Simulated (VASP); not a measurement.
Runs of VASP 6.6.1 on Tl3Cu. The structure is that of space group I4/mmm (No. 139), or close to it. The cells are those of the table. 

```csv
cell,further INCAR settings,gap on the mesh (eV),pressure (GPa)
"a = 5.982 Å, angles 134.8, 134.8, 65.9°, 4 atoms",ALGO = Fast; EDIFF = 1e-06; NBANDS = 33,none,(a)
"a = 5.821 Å, angles 134.8, 134.8, 65.9°, 4 atoms",ALGO = Fast; EDIFF = 1e-07; NBANDS = 33,none,2.6
"a = 6.021 Å, angles 134.8, 134.8, 65.9°, 4 atoms",ALGO = Fast; EDIFF = 1e-06; NBANDS = 33,none,-0.8
"a = 5.943 Å, angles 134.8, 134.8, 65.9°, 4 atoms",ALGO = Fast; EDIFF = 1e-06; NBANDS = 33,none,0.2
"a = 5.862 Å, angles 134.8, 134.8, 65.9°, 4 atoms",ALGO = Fast; EDIFF = 1e-07; NBANDS = 33,none,(b)
"a = 6.059 Å, angles 134.8, 134.8, 65.9°, 4 atoms",ALGO = Fast; EDIFF = 1e-06; NBANDS = 33,none,-1.2
"a = 5.903 Å, angles 134.8, 134.8, 65.9°, 4 atoms",ALGO = Fast; EDIFF = 1e-07; NBANDS = 33,none,0.9
```

Alike in all rows: task single point; level PBE; potentials or basis VASP PAW PBE potentials, release 64 (Tl_d, Cu); no spin polarisation; k mesh 8 × 8 × 8; cutoff (eV) 520; smearing fermi-dirac 0.05 eV.

Task: Estimate the missing entries.

Result: (a) -0.3; (b) 1.7.

Caveats: spin-orbit coupling is left out, which moves the levels of the heavy elements.

A k mesh can miss the band edges, and the runs leave out spin-orbit coupling on Tl.

A gap of «none» marks levels without a gap at the run's occupations.

Timing: 7 timed runs behind this (PBE single point; inputs of 4 atoms) needed 2.6 to 20 min of wall time each (median 3.5 min), on one MPI rank of AMD EPYC 7571 or Intel Xeon 6975P-C (Granite Rapids). Launch command: `mpirun -np 1 vasp_std > vasp.out`. The hosts were shared, so the times are rough.
